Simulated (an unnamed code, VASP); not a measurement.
## As in VASP and in the unnamed code

```xyz
2
Lattice="3.5596 0.0000 0.0000 -1.7798 3.0827 0.0000 0.0000 0.0000 26.6000" Properties=species:S:1:pos:R:3 pbc="T T T"
As    0.0000    2.0551    7.0142
As    1.7798    1.0276    8.3858
```

Alike in both runs: functional r2SCAN; dispersion rVV10; k mesh 12 × 12 × 1; occupations gaussian, width 0.03 eV; no spin polarisation.

The unnamed code relaxed the structure, and its values are those at the end. VASP's run is a single point on that final structure, the one shown.

|  | VASP | unnamed code |
| --- | --- | --- |
| version | VASP 6.6.1 | unnamed code |
| potentials or method | VASP PAW PBE potentials, release 64 (As) | scalar-relativistic, plane waves, PAW |
| plane-wave cutoff (eV) | 440 | 500 |
| valence electrons in the cell | 10 | 30 |

|  | VASP | unnamed code | unnamed code less VASP |
| --- | --- | --- | --- |
| gap on the k mesh at the Fermi level (eV) | 1.94 | 1.93 | -0.005 |
| least direct gap on the mesh (eV) | 2.45 | 2.48 | +0.027 |
| rms of the force components (eV/Å) | 0.058 | 0.000 | -0.0578 |

VASP's potentials were made for PBE, not for r2SCAN. VASP's potentials hold 10 valence electrons a cell and the unnamed code's 30, so a difference there can come from the potentials and not from the codes. The unnamed code's warnings: slab cell height set, structure snapped to symmetry.

How long it took:

- unnamed code: 57 s of wall time on 2 threads of an Intel Xeon 6975P-C (Granite Rapids), started by `dft run input.yaml --threads 2 --pin off --max-ram 5120MiB --backend cpu --events-out ev --progress --plain --runs-dir out`.

Each run was timed once on a host shared with other jobs, which can slow it. The unnamed code's time covers its whole relaxation, of 6 steps. The unnamed code was a development build.
